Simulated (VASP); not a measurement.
# Ba3Zn (Pm-3m) in VASP: relaxation of cell and atoms with PBE

Aim: the relaxation of cell and atoms of Ba3Zn with PBE.

Everything below comes from runs of VASP 6.6.1. Logs are shortened: lines on timing, memory, paths and dates and some standing lists are left out, and cuts for length are marked.

### 1 The cell of the first run

Symmetry: Pm-3m, No. 221, cubic system. The conventional cell has a = 5.676 Å, b = 5.676 Å, c = 5.676 Å, α = 90.00°, β = 90.00°, γ = 90.00°. Ba (site symmetry 4/mmm) has 8 Ba at 4.01 Å and 4 Zn at 4.01 Å within 5.3 Å. Zn (site symmetry m-3m) has 12 Ba at 4.01 Å within 5.3 Å.

### 2 Relaxation of cell and atoms, PBE

Input file INCAR:

```
SYSTEM = Ba3Zn
PREC = Accurate ; ENCUT = 600
EDIFF = 1E-6 ; ISMEAR = 0
SIGMA = 0.1 ; LREAL = .False.
LASPH = .True. ; NELM = 100
ALGO = Fast ; ISIF = 3
LWAVE = .False. ; LCHARG = .False.
GGA = PE ; IBRION = 2
NSW = 100 ; EDIFFG = -0.01
```

Input file KPOINTS:

```
Automatic mesh
0
Gamma
  8 8 8
  0 0 0
```

Input file POSCAR:

```
Ba3Zn
1.0
    5.6761254790      0.0000000000      0.0000000000
    0.0000000000      5.6761254790      0.0000000000
    0.0000000000      0.0000000000      5.6761254790
Ba Zn
3 1
Direct
    0.0000000000      0.5000000000      0.5000000000
    0.5000000000      0.0000000000      0.5000000000
    0.5000000000      0.5000000000      0.0000000000
    0.0000000000      0.0000000000      0.0000000000
```

Potentials or basis: VASP PAW PBE potentials, release 64 (Ba_sv, Zn).

Command:

```sh
> cat potpaw_PBE.64/Ba_sv/POTCAR potpaw_PBE.64/Zn/POTCAR > POTCAR
> mpirun -np 1 vasp_std > vasp.out
```

OUTCAR:

```text
SYSTEM = Ba3Zn
   PREC = Accurate
   ENCUT = 600
   EDIFF = 1E-6
   ISMEAR = 0
   LREAL = .False.
   LASPH = .True.
   NELM = 100
   ISIF = 3
   GGA = PE
   IBRION = 2
   NSW = 100
   EDIFFG = -0.01

 ion  position               nearest neighbor table
   1  0.000  0.500  0.500-   2 4.01   3 4.01   3 4.01   2 4.01   2 4.01   3 4.01   3 4.01   2 4.01

   2  0.500  0.000  0.500-   1 4.01   3 4.01   3 4.01   1 4.01   3 4.01   3 4.01   1 4.01   1 4.01

   3  0.500  0.500  0.000-   1 4.01   2 4.01   1 4.01   2 4.01   2 4.01   2 4.01   1 4.01   1 4.01

   4  0.000  0.000  0.000-

  LATTYP: Found a simple cubic cell.
 ALAT       =     5.6761254790

  Lattice vectors:

 A1 = (   5.6761254790,   0.0000000000,   0.0000000000)
 A2 = (   0.0000000000,   5.6761254790,   0.0000000000)
 A3 = (   0.0000000000,   0.0000000000,   5.6761254790)

Analysis of symmetry for initial positions (statically):
=====================================================================
 Subroutine PRICEL returns:
 Original cell was already a primitive cell.

 Routine SETGRP: Setting up the symmetry group for a
 simple cubic supercell.

 Subroutine GETGRP returns: Found 48 space group operations
 (whereof 48 operations were pure point group operations)
 out of a pool of 48 trial point group operations.

The static configuration has the point symmetry O_h .

Analysis of symmetry for dynamics (positions and initial velocities):
=====================================================================
 Subroutine PRICEL returns:
 Original cell was already a primitive cell.

 Routine SETGRP: Setting up the symmetry group for a
 simple cubic supercell.

 Subroutine GETGRP returns: Found 48 space group operations
 (whereof 48 operations were pure point group operations)
 out of a pool of 48 trial point group operations.

The dynamic configuration has the point symmetry O_h .

 Subroutine INISYM returns: Found 48 space group operations
 (whereof 48 operations are pure point group operations),
 and found     1 'primitive' translations

----------------------------------------------------------------------------------------

                                     Primitive cell

  volume of cell :     182.8757

  direct lattice vectors                    reciprocal lattice vectors
     5.676125479  0.000000000  0.000000000     0.176176514  0.000000000  0.000000000
     0.000000000  5.676125479  0.000000000     0.000000000  0.176176514  0.000000000
     0.000000000  0.000000000  5.676125479     0.000000000  0.000000000  0.176176514

  length of vectors
     5.676125479  5.676125479  5.676125479     0.176176514  0.176176514  0.176176514

  position of ions in fractional coordinates (direct lattice)
     0.000000000  0.500000000  0.500000000
     0.500000000  0.000000000  0.500000000
     0.500000000  0.500000000  0.000000000
     0.000000000  0.000000000  0.000000000

  ion indices of the primitive-cell ions
   primitive index   ion index
                 1           1
                 2           2
                 3           3
                 4           4

----------------------------------------------------------------------------------------

 KPOINTS: Automatic mesh

Automatic generation of k-mesh.
 Grid dimensions read from file:
 generate k-points for:    8    8    8

 Generating k-lattice:

  Cartesian coordinates                     Fractional coordinates (reciprocal lattice)
     0.022022064  0.000000000  0.000000000     0.125000000  0.000000000  0.000000000
     0.000000000  0.022022064  0.000000000     0.000000000  0.125000000  0.000000000
     0.000000000  0.000000000  0.022022064     0.000000000  0.000000000  0.125000000

  Length of vectors
     0.022022064  0.022022064  0.022022064

  Shift w.r.t. Gamma in fractional coordinates (k-lattice)
     0.000000000  0.000000000  0.000000000

 Subroutine IBZKPT returns following result:
 ===========================================

 Found     35 irreducible k-points:

 Following reciprocal coordinates:
            Coordinates               Weight
  0.000000  0.000000  0.000000      1.000000
  0.125000  0.000000  0.000000      6.000000
  0.250000  0.000000  0.000000      6.000000
  0.375000  0.000000  0.000000      6.000000
  0.500000  0.000000  0.000000      3.000000
  0.125000  0.125000  0.000000     12.000000
[... 16 lines left out ...]
  0.375000  0.375000  0.125000     24.000000
  0.500000  0.375000  0.125000     24.000000
 [... further k-points ...]
   k-points           NKPTS =     35   k-points in BZ     NKDIM =     35   number of bands    NBANDS=     25
   number of dos      NEDOS =    301   number of ions     NIONS =      4
   total plane-waves  NPLWV = 110592
   dimension x,y,z NGX =    48 NGY =   48 NGZ =   48
   dimension x,y,z NGXF=    96 NGYF=   96 NGZF=   96
   ions per type =               3   1
   NGX,Y,Z   is equivalent  to a cutoff of  14.06, 14.06, 14.06 a.u.
   NGXF,Y,Z  is equivalent  to a cutoff of  28.12, 28.12, 28.12 a.u.
 SYSTEM =  Ba3Zn
   PREC   = accura    normal or accurate (medium, high low for compatibility)
   ISTART =      0    job   : 0-new  1-cont  2-samecut
   ICHARG =      2    charge: 1-file 2-atom 10-const
   ISPIN  =      1    spin polarized calculation?
   LNONCOLLINEAR =      F non collinear calculations
   LSORBIT =      F    spin-orbit coupling
   LASPH  =      T    aspherical Exc in radial PAW
   ENCUT  =  600.0 eV  44.10 Ry    6.64 a.u.  11.34 11.34 11.34*2*pi/ulx,y,z
   NELM   =    100;   NELMIN=  2; NELMDL= -5     # of ELM steps
   EDIFF  = 0.1E-05   stopping-criterion for ELM
   LREAL  =      F    real-space projection
   EDIFFG = -.1E-01   stopping-criterion for IOM
   NSW    =    100    number of steps for IOM
   IBRION =      2    ionic relax: 0-MD 1-quasi-New 2-CG
   NFREE  =      1    steps in history (QN), initial steepest desc. (CG)
   ISIF   =      3    stress and relaxation
   ISYM   =      2    0-nonsym 1-usesym 2-fastsym
   POTIM  = 0.5000    time-step for ionic-motion
   TEBEG  =    0.0;   TEEND  =   0.0 temperature during run
   PSTRESS=    0.0 pullay stress
   NELECT =      42.0000    total number of electrons
   NUPDOWN=      -1.0000    fix difference up-down
   EMIN   =  10.00;   EMAX   =-10.00  energy-range for DOS
   EFERMI =   0.00;   METHOD = LEGACY
   ISMEAR =     0;   SIGMA  =   0.10  broadening in eV -4-tet -1-fermi 0-gaus
   EFERMI_NEDOS =   21; number of points for ismear=-14 and -15
   IALGO  =     68    algorithm
   IMIX   =      4    mixing-type and parameters
     AMIX     =   0.40;   BMIX     =  1.00
     AMIX_MAG =   1.60;   BMIX_MAG =  1.00
  volume/ion in A,a.u.               =      45.72       308.53
  Fermi-wavevector in a.u.,A,eV,Ry     =   1.002550  1.894544 13.675298  1.005106
  Thomas-Fermi vector in A             =   2.135044
   LORBIT       =      0    0 simple, 1 ext, 2 COOP (PROOUT), +10 PAW based schemes
   GGA     = PE    functional components
   LHFCALC =     F    Hartree Fock is set to
   AEXX    =    0.0000 exact exchange contribution
   IVDW    =     0    specifies the selected vdW correction
   LEPSILON=     F    determine dielectric tensor
   LRPA    =     F    only Hartree local field effects (RPA)
 conjugate gradient relaxation of ions
 non-spin polarized calculation
 RMM-DIIS sequential band-by-band and
 Gauss-broadening in eV      SIGMA  =   0.10
  energy-cutoff  :      600.00
  volume of cell :      182.88
 maximum number of plane-waves:      6152
 NGX is ok and might be reduce to    48

--------------------------------------- Ionic step        1  -------------------------------------------

 number of electron      42.0000006 magnetization

 Free energy of the ion-electron system (eV)
  ---------------------------------------------------
  ext. energy  EPLUGINS =         0.00000000
  ---------------------------------------------------
  free energy    TOTEN  =        -6.38548652 eV

  energy without entropy =       -6.34382936  energy(sigma->0) =       -6.36465794

------------------------ aborting loop because EDIFF is reached ----------------------------------------

  FORCE on cell =-STRESS in cart. coord.  units (eV):
  Direction    XX          YY          ZZ          XY          YZ          ZX
  --------------------------------------------------------------------------------------
  -------------------------------------------------------------------------------------
  Total        0.0804210      0.0804210      0.0804210      0.0000000      0.0000000      0.0000000
  in kB        0.7045701      0.7045701      0.7045701      0.0000000      0.0000000      0.0000000
  external PRESSURE =       0.7045701 kB  Pullay stress =       0.0000000 kB

 VOLUME and BASIS-vectors are now :
 -----------------------------------------------------------------------------
  energy-cutoff  :      600.00
  volume of cell :      182.88
      direct lattice vectors                 reciprocal lattice vectors
     5.676125479  0.000000000  0.000000000     0.176176514  0.000000000  0.000000000
     0.000000000  5.676125479  0.000000000     0.000000000  0.176176514  0.000000000
     0.000000000  0.000000000  5.676125479     0.000000000  0.000000000  0.176176514

 POSITION                                       TOTAL-FORCE (eV/Angst)
 -----------------------------------------------------------------------------------
      0.00000      2.83806      2.83806         0.000000      0.000000      0.000000
      2.83806      0.00000      2.83806         0.000000      0.000000      0.000000
      2.83806      2.83806      0.00000         0.000000      0.000000      0.000000
      0.00000      0.00000      0.00000         0.000000      0.000000      0.000000
 -----------------------------------------------------------------------------------
    total drift:                                0.000000     -0.000000     -0.000000

  FREE ENERGIE OF THE ION-ELECTRON SYSTEM (eV)
  ---------------------------------------------------
  free  energy   TOTEN  =        -6.3854865164 eV

  energy  without entropy=       -6.3438293574  energy(sigma->0) =       -6.36465794

--------------------------------------- Ionic step        2  -------------------------------------------

 number of electron      42.0000004 magnetization

 Free energy of the ion-electron system (eV)
  ---------------------------------------------------
  ext. energy  EPLUGINS =         0.00000000
  ---------------------------------------------------
  free energy    TOTEN  =        -6.38565474 eV

  energy without entropy =       -6.34383247  energy(sigma->0) =       -6.36474360

 E-fermi :   2.0614     XC(G=0):  -8.1365

 val. band max:        2.0434728548   @ k =   0.2500   0.2500   0.0000
 cond. band min:       2.0639229526   @ k =   0.5000   0.3750   0.1250
 fundamental gap:      0.0204500978
 Fermi energy:         2.0613548887

 k-point     1 :       0.0000    0.0000    0.0000
  band No.  band energies     occupation
      1     -26.7489      2.00000
      2     -26.6016      2.00000
      3     -26.6016      2.00000
      4     -12.2938      2.00000
      5     -12.2938      2.00000
      6     -12.2938      2.00000
[... 17 lines left out ...]
     24       2.1033      0.55314
     25       3.6691      0.00000

 k-point     2 :       0.1250    0.0000    0.0000
  band No.  band energies     occupation
      1     -26.7440      2.00000
      2     -26.6066      2.00000
      3     -26.6015      2.00000
      4     -12.2782      2.00000
      5     -12.2782      2.00000
      6     -12.2705      2.00000
[... 17 lines left out ...]
     24       2.1424      0.25146
     25       3.3766      0.00000
[... 586 lines left out ...]
     24       2.9418      0.00000
     25       3.0927      0.00000

 k-point    24 :       0.5000    0.3750    0.1250
  band No.  band energies     occupation
      1     -26.6679      2.00000
      2     -26.6503      2.00000
      3     -26.6329      2.00000
      4     -12.3387      2.00000
      5     -12.1942      2.00000
      6     -12.0060      2.00000
[... 17 lines left out ...]
     24       2.8462      0.00000
     25       3.1285      0.00000

 [... further k-points ...]

------------------------ aborting loop because EDIFF is reached ----------------------------------------

  FORCE on cell =-STRESS in cart. coord.  units (eV):
  Direction    XX          YY          ZZ          XY          YZ          ZX
  --------------------------------------------------------------------------------------
  -------------------------------------------------------------------------------------
  Total        0.0279126      0.0279126      0.0279126     -0.0000000      0.0000000      0.0000000
  in kB        0.2438330      0.2438330      0.2438330     -0.0000000      0.0000000      0.0000000
  external PRESSURE =       0.2438330 kB  Pullay stress =       0.0000000 kB

 VOLUME and BASIS-vectors are now :
 -----------------------------------------------------------------------------
  energy-cutoff  :      600.00
  volume of cell :      183.41
      direct lattice vectors                 reciprocal lattice vectors
     5.681630928  0.000000000  0.000000000     0.176005801 -0.000000000 -0.000000000
     0.000000000  5.681630928  0.000000000     0.000000000  0.176005801 -0.000000000
     0.000000000  0.000000000  5.681630928    -0.000000000  0.000000000  0.176005801

 POSITION                                       TOTAL-FORCE (eV/Angst)
 -----------------------------------------------------------------------------------
      0.00000      2.84082      2.84082        -0.000000     -0.000000      0.000000
      2.84082      0.00000      2.84082         0.000000     -0.000000      0.000000
      2.84082      2.84082      0.00000         0.000000     -0.000000      0.000000
      0.00000      0.00000      0.00000         0.000000      0.000000      0.000000
 -----------------------------------------------------------------------------------
    total drift:                                0.000000     -0.000000     -0.000000

  FREE ENERGIE OF THE ION-ELECTRON SYSTEM (eV)
  ---------------------------------------------------
  free  energy   TOTEN  =        -6.3856547358 eV

  energy  without entropy=       -6.3438324705  energy(sigma->0) =       -6.36474360

 reached required accuracy - stopping structural energy minimisation
```

It took 6.5 min on 1 thread of Intel Xeon 6975P-C (Granite Rapids), shared host; peak memory 0.47 GiB.

Results:

| Quantity | Value |
| --- | --- |
| Free energy | -6.3857 eV |
| Relaxed volume | 45.85 Å³/atom |
| Relaxed cell | a = 5.682 Å, b = 5.682 Å, c = 5.682 Å, α = 90.00°, β = 90.00°, γ = 90.00° |
| Space group after relaxing (to 0.1 Å) | Pm-3m (No. 221) |
| Energy gained by relaxing | 0.0 meV/atom |
| Ionic steps | 2 |
| Pressure after relaxing | 0.0 GPa |
| Band gap on the k mesh | zero (bands 21 and 22 overlap by 0.31 eV) |

The path:
| step | energy change (eV) | largest force (eV/Å) | pressure (GPa) | volume (Å³) |
| --- | --- | --- | --- | --- |
| 1 | 0.0000 | 0.0000 | 0.07 | 182.88 |
| 2 | -0.0002 | 0.0000 | 0.02 | 183.41 |

Final structure:
```yaml
crystal:
  lattice:
    - [5.68163, 0.00000, 0.00000]
    - [0.00000, 5.68163, 0.00000]
    - [0.00000, 0.00000, 5.68163]
  atoms:
    - { symbol: Ba, position: [0.00000, 0.50000, 0.50000] }
    - { symbol: Ba, position: [0.50000, 0.00000, 0.50000] }
    - { symbol: Ba, position: [0.50000, 0.50000, 0.00000] }
    - { symbol: Zn, position: [0.00000, 0.00000, 0.00000] }
```

Levels at points of the mesh, in eV from the Fermi level:
```csv
k point,band 19,band 20,band 21,band 22,band 23,band 24
"(0.00, 0.00, 0.00)",-1.85,-0.16,-0.16,0.04,0.04,0.04
"(0.50, 0.00, 0.00)",-1.72,-0.61,0.15,0.15,0.38,1.08
"(0.50, 0.50, 0.00)",-0.80,-0.80,-0.21,0.26,0.77,0.77
"(0.50, 0.50, 0.50)",-0.56,-0.56,-0.56,0.69,0.69,0.69
```

Caveat: spin-orbit coupling is left out, which moves the levels of the heavy elements.

The gap in the log of VASP goes by the Fermi energy; the results here count the filled bands.